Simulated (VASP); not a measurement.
Here is a VASP 6.6.1 calculation.

The input INCAR:

```
SYSTEM = La
ALGO = Normal
EDIFF = 1E-7
ENCUT = 520
GGA = PE
ISIF = 2
ISMEAR = -1
LASPH = .TRUE.
LCHARG = .FALSE.
LREAL = .FALSE.
LWAVE = .FALSE.
NBANDS = 30
NELM = 80
PREC = Accurate
SIGMA = 0.1
```

Contents of KPOINTS:

```
k-points
0
G
  13 13 4
  0 0 0
```

POSCAR

```
La
1.0
    3.7726980145      0.0000000000      0.0000000000
   -1.8863490072      3.2672523214      0.0000000000
    0.0000000000      0.0000000000     12.1127038589
La
4
Direct
    0.0000000000      0.0000000000      0.0000000000
    0.0000000000      1.0000000000      0.5000000000
    0.3333333333      0.6666666667      0.7500000000
    0.6666666667      0.3333333333      0.2500000000
```

Potentials or basis: VASP PAW PBE potentials, release 64 (La).

Run with:

```sh
$ cat potpaw_PBE.64/La/POTCAR > POTCAR
$ mpirun -np 1 vasp_std > vasp.out
```

Q: Predict the band gap on the k mesh.

A: Zero (bands 22 and 23 overlap by 1.08 eV).

Q: Predict the pressure.

A: 0.0 GPa.

Caveat: spin-orbit coupling is left out, which moves the levels of the heavy elements.

Run time: the PBE single point behind this (4 atoms in its input) needed 4.8 min of wall time on one MPI rank of Intel Xeon Platinum 8488C (Sapphire Rapids). The host was shared, so the time is rough.
